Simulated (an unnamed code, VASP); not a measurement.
One calculation of Ni, two programs

The input INCAR:

```
SYSTEM = Ni
PREC     = Accurate       ! precision mode
ENCUT    = 520            ! plane-wave cutoff, eV
EDIFF    = 1E-6           ! SCF threshold, eV
ISMEAR   = -1             ! smearing method
SIGMA    = 0.05           ! smearing width, eV
LREAL    = .False.        ! projectors in reciprocal space
LASPH    = .True.         ! aspherical terms in the spheres
NELM     = 150            ! most SCF steps
ALGO     = Normal         ! electronic algorithm
ISIF     = 2              ! what is computed and relaxed
LWAVE    = .False.        ! write WAVECAR
LCHARG   = .False.        ! write CHGCAR
ISPIN    = 2              ! spin polarisation
MAGMOM   = 1 1 1 1 1 1    ! initial moments
LORBIT   = 11             ! projections on sites
LMAXMIX  = 4              ! l up to which the mixer works
LDIPOL   = .True.       
IDIPOL   = 3            
DIPOL    = 0.5 0.5 0.500
GGA      = PE             ! functional
NBANDS   = 43             ! bands
KPAR     = 4
```

Contents of KPOINTS:

```
regular mesh
0
Gamma
  15 10 1
  0 0 0
```

Contents of POSCAR:

```
Ni
1.0
    2.4880369585      0.0000000000      0.0000000000
    0.0000000000      3.5186156104      0.0000000000
    0.0000000000      0.0000000000     22.2201000000
Ni
6
Direct
    0.2500000000      0.2500000000      0.3600345544
    0.7500000000      0.7500000000      0.4160207326
    0.2500000000      0.2500000000      0.4720069109
    0.7500000000      0.7500000000      0.5279930891
    0.2500000000      0.2500000000      0.5839792674
    0.7500000000      0.7500000000      0.6399654456
```

Input for the unnamed code:

```yaml
crystal:
  lattice:
    - [2.4880369585, 0.0, 0.0]
    - [0.0, 3.5186156104, 0.0]
    - [0.0, 0.0, 22.2201]
  atoms:
    - { symbol: Ni, position: [0.25, 0.25, 0.3600345544], spin: 1.0 }
    - { symbol: Ni, position: [0.75, 0.75, 0.4160207326], spin: 1.0 }
    - { symbol: Ni, position: [0.25, 0.25, 0.4720069109], spin: 1.0 }
    - { symbol: Ni, position: [0.75, 0.75, 0.5279930891], spin: 1.0 }
    - { symbol: Ni, position: [0.25, 0.25, 0.5839792674], spin: 1.0 }
    - { symbol: Ni, position: [0.75, 0.75, 0.6399654456], spin: 1.0 }
magnetization:
  spin_polarized: true
kpoints:
  mp_grid: { grid: [15, 10, 1] }
scf:
  occupations: { method: fermi_dirac, width: 0.05 }
hamiltonian:
  xc: pbe
  pseudopotentials: { kind: all_electron, lapw: { basis_error: 0.001 } }
output:
  forces: true
  stress: true
  eigenvalues: true
  populations: true
  dos: { projected: true, de: 0.2, e_range: [-14, 8] }
efield:
  axis: 3
  amplitude: 0
  dipole_correction: true
```

Alike in both runs: task single point; functional PBE; k mesh 15 × 10 × 1; occupations fermi-dirac, width 0.05 eV; collinear spin.

|  | VASP | unnamed code |
| --- | --- | --- |
| version | VASP 6.6.1 | unnamed code |
| potentials or method | VASP PAW PBE potentials, release 64 (Ni), cutoff 520 eV | all-electron LAPW, scalar-relativistic |

|  | VASP | unnamed code | unnamed code less VASP |
| --- | --- | --- | --- |
| rms of the force components (eV/Å) | 0.272 | 0.277 | +0.0049 |
| net moment per atom (μB) | 0.68 | 0.69 | +0.008 |
| size of the moment on the site where the two differ most (μB) | 0.65 | 0.67 | +0.023 |

Site moments also hang on the region over which each program counts them. Atom by atom the forces differ by 0.005 eV/Å (rms over components). The unnamed code ran all-electron here, and VASP with PAW potentials.

Cost of the runs:

- unnamed code: 287 s of wall time on 3 threads of an Intel Xeon 6975P-C (Granite Rapids), started by `dft run input.yaml --threads 3 --pin off --max-ram 9216MiB --backend cpu --events-out ev --progress --plain --runs-dir out`.

Each time is that of a single run on a host shared with other jobs, which can slow it. A time includes anything else that the run computed. The unnamed code was a development build.
